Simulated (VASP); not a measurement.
# Sb (P1) in VASP: relaxation of cell and atoms with PBE

Aim: the relaxation of cell and atoms of Sb with PBE.

All numbers are computed with VASP 6.6.1; they aren't measurements. Logs are shortened: lines on timing, memory, paths and dates and some standing lists are left out, and cuts for length are marked.

### Step 1. The cell of the first run

The typed cell holds 4 atoms: a = 3.341 Å, b = 3.374 Å, c = 11.153 Å, α = 87.86°, β = 92.17°, γ = 118.03°.

### Step 2. Relaxation of cell and atoms, PBE

INCAR

```
PREC = Accurate ; ENCUT = 500
EDIFF = 1E-7 ; ISMEAR = 0
SIGMA = 0.2 ; LREAL = False
LASPH = True ; NELM = 300
ALGO = All ; ISIF = 3
LWAVE = False ; LCHARG = False
GGA = PE ; IBRION = 2
NSW = 80 ; EDIFFG = -0.025
GGA_COMPAT = False ; NELMIN = 4
ISEARCH = 1 ; KPAR = 4
```

KPOINTS

```
Automatic mesh
0
Gamma
  6 6 2
```

POSCAR

```
Sb
1.0
    3.3396825689      0.0486158301     -0.0637402898
   -1.6277387406      2.9548889693      0.0630968349
   -0.2117903193      0.1198084340     11.1506092797
Sb
4
Direct
    0.3466367644      0.7281126268      0.3725702877
    0.3256282287      0.6684309816      0.8936568630
    0.6461625072      0.2657751685      0.1165598178
    0.6815724997      0.3376812231      0.6172130315
```

Potentials or basis: VASP PAW PBE potentials, release 64 (Sb).

Started as:

```
> cat potpaw_PBE.64/Sb/POTCAR > POTCAR
> mpirun -np 4 vasp_std > vasp.out
```

OUTCAR:

```text
PREC = Accurate
   ENCUT = 500
   EDIFF = 1E-7
   ISMEAR = 0
   LREAL = False
   LASPH = True
   NELM = 300
   ISIF = 3
   GGA = PE
   IBRION = 2
   NSW = 80
   EDIFFG = -0.025
   NELMIN = 4

 ion  position               nearest neighbor table
   1  0.347  0.728  0.373-   3 3.25   4 3.31   4 3.36   4 3.40   3 3.53   3 3.69
   2  0.326  0.668  0.894-   3 3.09   3 3.18   3 3.23   4 3.59   4 3.64   4 3.73
   3  0.646  0.266  0.117-   2 3.09   2 3.18   2 3.23   1 3.25   1 3.53   1 3.69
   4  0.682  0.338  0.617-   1 3.31   1 3.36   1 3.40   2 3.59   2 3.64   2 3.73

  LATTYP: Found a triclinic cell.
 ALAT       =     3.3406445463
 B/A-ratio  =     1.0348711178
 C/A-ratio  =     3.3386562938
 COS(alpha) =     0.0002568273
 COS(beta)  =     0.0379029897
 COS(gamma) =     0.5076954861

  Lattice vectors:

 A1 = (  -3.3396825689,  -0.0486158301,   0.0637402898)
 A2 = (  -1.7119438283,  -3.0035047994,   0.0006434549)
 A3 = (  -0.2117903193,   0.1198084340,  11.1506092797)

Analysis of symmetry for initial positions (statically):
=====================================================================
 Subroutine PRICEL returns:
 Original cell was already a primitive cell.

 Routine SETGRP: Setting up the symmetry group for a
 triclinic supercell.

 Subroutine GETGRP returns: Found  1 space group operations
 (whereof  1 operations were pure point group operations)
 out of a pool of  2 trial point group operations.

The static configuration has the point symmetry C_1 .

Analysis of symmetry for dynamics (positions and initial velocities):
=====================================================================
 Subroutine PRICEL returns:
 Original cell was already a primitive cell.

 Routine SETGRP: Setting up the symmetry group for a
 triclinic supercell.

 Subroutine GETGRP returns: Found  1 space group operations
 (whereof  1 operations were pure point group operations)
 out of a pool of  2 trial point group operations.

The dynamic configuration has the point symmetry C_1 .

 Subroutine INISYM returns: Found  1 space group operations
 (whereof  1 operations are pure point group operations),
 and found     1 'primitive' translations

----------------------------------------------------------------------------------------

                                     Primitive cell

  volume of cell :     110.8676

  direct lattice vectors                    reciprocal lattice vectors
     3.339682569  0.048615830 -0.063740290     0.297122423  0.163590750  0.003885716
    -1.627738741  2.954888969  0.063096835    -0.004958461  0.335769806 -0.003701879
    -0.211790319  0.119808434 11.150609280     0.001726501 -0.000964852  0.089724358

  length of vectors
     3.340644546  3.374149291 11.153263940     0.339203134  0.335826820  0.089746154

  position of ions in fractional coordinates (direct lattice)
     0.346636764  0.728112627  0.372570288
     0.325628229  0.668430982  0.893656863
     0.646162507  0.265775168  0.116559818
     0.681572500  0.337681223  0.617213032

  ion indices of the primitive-cell ions
   primitive index   ion index
                 1           1
                 2           2
                 3           3
                 4           4

----------------------------------------------------------------------------------------

 KPOINTS: Automatic mesh

Automatic generation of k-mesh.
 Grid dimensions read from file:
 generate k-points for:    6    6    2

 Generating k-lattice:

  Cartesian coordinates                     Fractional coordinates (reciprocal lattice)
     0.049520404  0.027265125  0.000647619     0.166666667 -0.000000000 -0.000000000
    -0.000826410  0.055961634 -0.000616980    -0.000000000  0.166666667  0.000000000
     0.000863250 -0.000482426  0.044862179     0.000000000  0.000000000  0.500000000

  Length of vectors
     0.056533856  0.055971137  0.044873077

  Shift w.r.t. Gamma in fractional coordinates (k-lattice)
     0.000000000  0.000000000  0.000000000

 Subroutine IBZKPT returns following result:
 ===========================================

 Found     40 irreducible k-points:

 Following reciprocal coordinates:
            Coordinates               Weight
  0.000000  0.000000  0.000000      1.000000
  0.166667  0.000000 -0.000000      2.000000
  0.333333  0.000000 -0.000000      2.000000
  0.500000  0.000000 -0.000000      1.000000
 -0.000000  0.166667  0.000000      2.000000
  0.166667  0.166667  0.000000      2.000000
[... 16 lines left out ...]
  0.333333  0.000000  0.500000      2.000000
  0.500000  0.000000  0.500000      1.000000
 [... further k-points ...]
   k-points           NKPTS =     40   k-points in BZ     NKDIM =     40   number of bands    NBANDS=     14
   number of dos      NEDOS =    301   number of ions     NIONS =      4
   total plane-waves  NPLWV =  56448
   dimension x,y,z NGX =    24 NGY =   28 NGZ =   84
   dimension x,y,z NGXF=    48 NGYF=   56 NGZF=  168
   ions per type =               4
   NGX,Y,Z   is equivalent  to a cutoff of  11.94, 13.80, 12.52 a.u.
   NGXF,Y,Z  is equivalent  to a cutoff of  23.89, 27.59, 25.04 a.u.
 SYSTEM =  unknown system
   PREC   = accura    normal or accurate (medium, high low for compatibility)
   ISTART =      0    job   : 0-new  1-cont  2-samecut
   ICHARG =      2    charge: 1-file 2-atom 10-const
   ISPIN  =      1    spin polarized calculation?
   LNONCOLLINEAR =      F non collinear calculations
   LSORBIT =      F    spin-orbit coupling
   LASPH  =      T    aspherical Exc in radial PAW
   ENCUT  =  500.0 eV  36.75 Ry    6.06 a.u.   6.09  6.15 20.33*2*pi/ulx,y,z
   NELM   =    300;   NELMIN=  4; NELMDL= -5     # of ELM steps
   EDIFF  = 0.1E-06   stopping-criterion for ELM
   LREAL  =      F    real-space projection
   EDIFFG = -.3E-01   stopping-criterion for IOM
   NSW    =     80    number of steps for IOM
   IBRION =      2    ionic relax: 0-MD 1-quasi-New 2-CG
   NFREE  =      1    steps in history (QN), initial steepest desc. (CG)
   ISIF   =      3    stress and relaxation
   ISYM   =      2    0-nonsym 1-usesym 2-fastsym
   POTIM  = 0.5000    time-step for ionic-motion
   TEBEG  =    0.0;   TEEND  =   0.0 temperature during run
   PSTRESS=    0.0 pullay stress
   NELECT =      20.0000    total number of electrons
   NUPDOWN=      -1.0000    fix difference up-down
   EMIN   =  10.00;   EMAX   =-10.00  energy-range for DOS
   EFERMI =   0.00;   METHOD = LEGACY
   ISMEAR =     0;   SIGMA  =   0.20  broadening in eV -4-tet -1-fermi 0-gaus
   EFERMI_NEDOS =   21; number of points for ismear=-14 and -15
   IALGO  =     58    algorithm
   IMIX   =      4    mixing-type and parameters
     AMIX     =   0.40;   BMIX     =  1.00
     AMIX_MAG =   1.60;   BMIX_MAG =  1.00
  volume/ion in A,a.u.               =      27.72       187.04
  Fermi-wavevector in a.u.,A,eV,Ry     =   0.925017  1.748030 11.641925  0.855657
  Thomas-Fermi vector in A             =   2.050826
   LORBIT       =      0    0 simple, 1 ext, 2 COOP (PROOUT), +10 PAW based schemes
   GGA     = PE    functional components
   LHFCALC =     F    Hartree Fock is set to
   AEXX    =    0.0000 exact exchange contribution
   IVDW    =     0    specifies the selected vdW correction
   LEPSILON=     F    determine dielectric tensor
   LRPA    =     F    only Hartree local field effects (RPA)
 conjugate gradient relaxation of ions
 non-spin polarized calculation
 Gauss-broadening in eV      SIGMA  =   0.20
  energy-cutoff  :      500.00
  volume of cell :      110.87
 maximum number of plane-waves:      2850
   NGX = 13   NGY = 13   NGZ = 41

--------------------------------------- Ionic step        1  -------------------------------------------

 number of electron      19.9999999 magnetization

 Free energy of the ion-electron system (eV)
  ---------------------------------------------------
  ext. energy  EPLUGINS =         0.00000000
  ---------------------------------------------------
  free energy    TOTEN  =       -15.55268850 eV

  energy without entropy =      -15.50846623  energy(sigma->0) =      -15.53057737

------------------------ aborting loop because EDIFF is reached ----------------------------------------

  FORCE on cell =-STRESS in cart. coord.  units (eV):
  Direction    XX          YY          ZZ          XY          YZ          ZX
  --------------------------------------------------------------------------------------
  -------------------------------------------------------------------------------------
  Total       -0.2776513     -0.5387369      1.6089833     -0.4728814     -0.2001684      0.3968739
  in kB       -4.0124124     -7.7854296     23.2518454     -6.8337353     -2.8926861      5.7353300
  external PRESSURE =       3.8180011 kB  Pullay stress =       0.0000000 kB
[... 95 lines left out ...]
  FREE ENERGIE OF THE ION-ELECTRON SYSTEM (eV)
  ---------------------------------------------------
  free  energy   TOTEN  =       -15.6433437341 eV

  energy  without entropy=      -15.6250847365  energy(sigma->0) =      -15.63421424

 E-fermi :   7.8848     XC(G=0): -10.0048

 val. band max:        7.8721102526   @ k =  -0.3333   0.1667   0.0000
 cond. band min:       7.8997957378   @ k =  -0.3333   0.3333   0.0000
 fundamental gap:      0.0276854852
 Fermi energy:         7.8848279752

 k-point     1 :       0.0000    0.0000    0.0000
  band No.  band energies     occupation
      1      -4.7768      2.00000
      2      -4.0572      2.00000
      3      -3.2375      2.00000
      4      -1.5971      2.00000
      5       2.2758      2.00000
      6       6.0914      2.00000
      7       6.9711      2.00000
      8      12.0291      0.00000
      9      12.2072      0.00000
     10      12.3569      0.00000
     11      12.4902      0.00000
     12      12.5808      0.00000
     13      12.6612      0.00000
     14      13.1243      0.00000
[... 375 lines left out ...]
 k-point    24 :       0.5000    0.0000    0.5000
  band No.  band energies     occupation
      1      -1.5020      2.00000
      2      -1.3138      2.00000
      3       0.4421      2.00000
      4       0.5643      2.00000
      5       2.5373      2.00000
      6       2.6026      2.00000
      7       4.1393      2.00000
      8       4.2752      2.00000
      9       6.3904      2.00000
     10       6.6336      2.00000
     11       9.3564      0.00000
     12       9.5319      0.00000
     13      10.0030      0.00000
     14      10.2408      0.00000

 [... further k-points ...]

[... ionic steps 4 to 77 ...]

--------------------------------------- Ionic step       78  -------------------------------------------

 number of electron      20.0000001 magnetization

------------------------ aborting loop because EDIFF is reached ----------------------------------------

  FORCE on cell =-STRESS in cart. coord.  units (eV):
  Direction    XX          YY          ZZ          XY          YZ          ZX
  --------------------------------------------------------------------------------------
  -------------------------------------------------------------------------------------
  Total        0.0095682      0.0280918      0.0027529      0.0230735     -0.0512463      0.0307618
  in kB        0.1332593      0.3912454      0.0383411      0.3213537     -0.7137261      0.4284319
  external PRESSURE =       0.1876153 kB  Pullay stress =       0.0000000 kB
[... 61 lines left out ...]
  energy  without entropy=      -15.9727495328  energy(sigma->0) =      -15.98799270

--------------------------------------- Ionic step       80  -------------------------------------------

 number of electron      20.0000000 magnetization

 Free energy of the ion-electron system (eV)
  ---------------------------------------------------
  ext. energy  EPLUGINS =         0.00000000
  ---------------------------------------------------
  free energy    TOTEN  =       -16.00343913 eV

  energy without entropy =      -15.97286935  energy(sigma->0) =      -15.98815424

 E-fermi :   7.5901     XC(G=0):  -9.8659

 val. band max:        7.4597052291   @ k =  -0.0000   0.3333   0.0000
 cond. band min:       7.8811895063   @ k =  -0.3333   0.1667   0.5000
 fundamental gap:      0.4214842772
 Fermi energy:         7.5900958755

 k-point     1 :       0.0000    0.0000    0.0000
  band No.  band energies     occupation
      1      -4.9301      2.00000
      2      -4.0400      2.00000
      3      -4.0158      2.00000
      4      -2.4220      2.00000
      5       1.8823      2.00000
      6       5.5663      2.00000
      7       5.5953      2.00000
      8      10.9673      0.00000
      9      11.9833      0.00000
     10      12.0039      0.00000
     11      12.8157      0.00000
     12      12.8194      0.00000
     13      12.8506      0.00000
     14      12.8662      0.00000
[... 375 lines left out ...]
 k-point    24 :       0.5000    0.0000    0.5000
  band No.  band energies     occupation
      1      -1.4635      2.00000
      2      -1.4595      2.00000
      3       0.2911      2.00000
      4       0.2936      2.00000
      5       2.3142      2.00000
      6       2.3170      2.00000
      7       3.7377      2.00000
      8       3.7391      2.00000
      9       5.8577      2.00000
     10       5.8621      2.00000
     11       9.2272      0.00000
     12       9.2310      0.00000
     13      10.5165      0.00000
     14      10.5210      0.00000

 [... further k-points ...]

------------------------ aborting loop because EDIFF is reached ----------------------------------------

  FORCE on cell =-STRESS in cart. coord.  units (eV):
  Direction    XX          YY          ZZ          XY          YZ          ZX
  --------------------------------------------------------------------------------------
  -------------------------------------------------------------------------------------
  Total       -0.0153022     -0.0273371      0.0817902      0.0349041     -0.0300024      0.0213926
  in kB       -0.2131045     -0.3807080      1.1390452      0.4860889     -0.4178264      0.2979223
  external PRESSURE =       0.1817442 kB  Pullay stress =       0.0000000 kB
[... 19 lines left out ...]
  FREE ENERGIE OF THE ION-ELECTRON SYSTEM (eV)
  ---------------------------------------------------
  free  energy   TOTEN  =       -16.0034391295 eV

  energy  without entropy=      -15.9728699077  energy(sigma->0) =      -15.98815452

 reached required accuracy - stopping structural energy minimisation
```

Wall time 13 min (4 MPI ranks of Intel Xeon 6975P-C (Granite Rapids), shared host); peak memory 0.3 GiB.

Results:

```yaml
Free_energy: -16.0034 eV
Relaxed_volume: 28.76 Å³/atom
Relaxed_cell: a = 3.285 Å, b = 3.290 Å, c = 12.304 Å, α = 89.71°, β = 90.17°, γ = 120.10°
Space_group_after_relaxing_to_0.1_Å: Cmcm (No. 63)
Energy_gained_by_relaxing: 112.7 meV/atom
Ionic_steps: 80
Pressure_after_relaxing: 0.0 GPa
Largest_force_after_relaxing: 0.025 eV/Å
```

Forces on the atoms (eV/Å):
```
Sb  -0.009  0.019 -0.002
Sb  -0.009  0.021 -0.010
Sb   0.007 -0.019  0.010
Sb   0.011 -0.020  0.002
```

The path:
| step | energy change (eV) | largest force (eV/Å) | pressure (GPa) | volume (Å³) |
| --- | --- | --- | --- | --- |
| 1 | 0.0000 | 0.6451 | 0.38 | 110.87 |
| 3 | -0.0907 | 0.3675 | -1.14 | 112.69 |
| 5 | -0.1238 | 0.2688 | 0.19 | 109.90 |
| 7 | -0.1452 | 0.2370 | 0.36 | 109.22 |
| 9 | -0.1547 | 0.1314 | -0.45 | 110.41 |
| 11 | -0.1599 | 0.0996 | 0.09 | 109.37 |
| 13 | -0.1637 | 0.0636 | 0.20 | 109.11 |
| 15 | -0.1649 | 0.0481 | -0.19 | 109.79 |
| 17 | -0.1661 | 0.0496 | 0.01 | 109.44 |
| 19 | -0.1678 | 0.0686 | 0.25 | 109.07 |
| 21 | -0.1701 | 0.0920 | -0.07 | 109.74 |
| 23 | -0.1709 | 0.1204 | -0.38 | 110.47 |
| 25 | -0.1728 | 0.1384 | -0.40 | 110.62 |
| 27 | -0.1827 | 0.2337 | -0.39 | 111.31 |
| 29 | -0.1888 | 0.3263 | -0.29 | 111.87 |
| 31 | -0.2004 | 0.4218 | 0.13 | 111.93 |
| 33 | -0.2092 | 0.6109 | 0.98 | 112.22 |
| 35 | -0.2646 | 0.6585 | 0.91 | 114.11 |
| 37 | -0.3063 | 0.4937 | 0.48 | 117.14 |
| 39 | -0.3281 | 0.2092 | -1.09 | 119.43 |
| 41 | -0.3543 | 0.2865 | -0.73 | 117.75 |
| 43 | -0.3618 | 0.3314 | -0.33 | 116.46 |
| 45 | -0.3840 | 0.2166 | 1.01 | 112.96 |
| 47 | -0.3966 | 0.1196 | 0.10 | 114.37 |
| 49 | -0.3989 | 0.1105 | 0.03 | 114.53 |
| 51 | -0.4006 | 0.1004 | -0.30 | 115.23 |
| 53 | -0.4050 | 0.0900 | 0.16 | 114.39 |
| 55 | -0.4069 | 0.0893 | 0.20 | 114.37 |
| 57 | -0.4092 | 0.0851 | -0.41 | 115.76 |
| 59 | -0.4133 | 0.0758 | -0.11 | 115.13 |
| 61 | -0.4161 | 0.0807 | 0.03 | 114.91 |
| 63 | -0.4279 | 0.0571 | 0.63 | 113.77 |
| 65 | -0.4292 | 0.0633 | 0.87 | 113.34 |
| 67 | -0.4327 | 0.0605 | 0.76 | 113.56 |
| 69 | -0.4422 | 0.1070 | 0.32 | 114.54 |
| 71 | -0.4428 | 0.1266 | 0.23 | 114.78 |
| 73 | -0.4472 | 0.0830 | -0.15 | 115.42 |
| 75 | -0.4489 | 0.0580 | -0.15 | 115.39 |
| 77 | -0.4501 | 0.0334 | 0.01 | 115.06 |
| 79 | -0.4505 | 0.0251 | 0.04 | 115.01 |
| 80 | -0.4508 | 0.0246 | 0.02 | 115.05 |

Final structure:
```cif
data_structure
_symmetry_space_group_name_H-M 'P 1'
_symmetry_Int_Tables_number 1
_cell_length_a 3.2849
_cell_length_b 3.2900
_cell_length_c 12.3039
_cell_angle_alpha 89.710
_cell_angle_beta 90.166
_cell_angle_gamma 120.095
_cell_volume 115.05
loop_
_atom_site_label
_atom_site_type_symbol
_atom_site_fract_x
_atom_site_fract_y
_atom_site_fract_z
_atom_site_occupancy
Sb1 Sb 0.49771 0.97536 0.37520 1
Sb2 Sb 0.49702 0.97338 0.87529 1
Sb3 Sb 0.50401 0.02534 0.12469 1
Sb4 Sb 0.50126 0.02592 0.62482 1
```

Caveat: the highest band is partly filled, so the run has too few bands; spin-orbit coupling is left out, which moves the levels of the heavy elements.
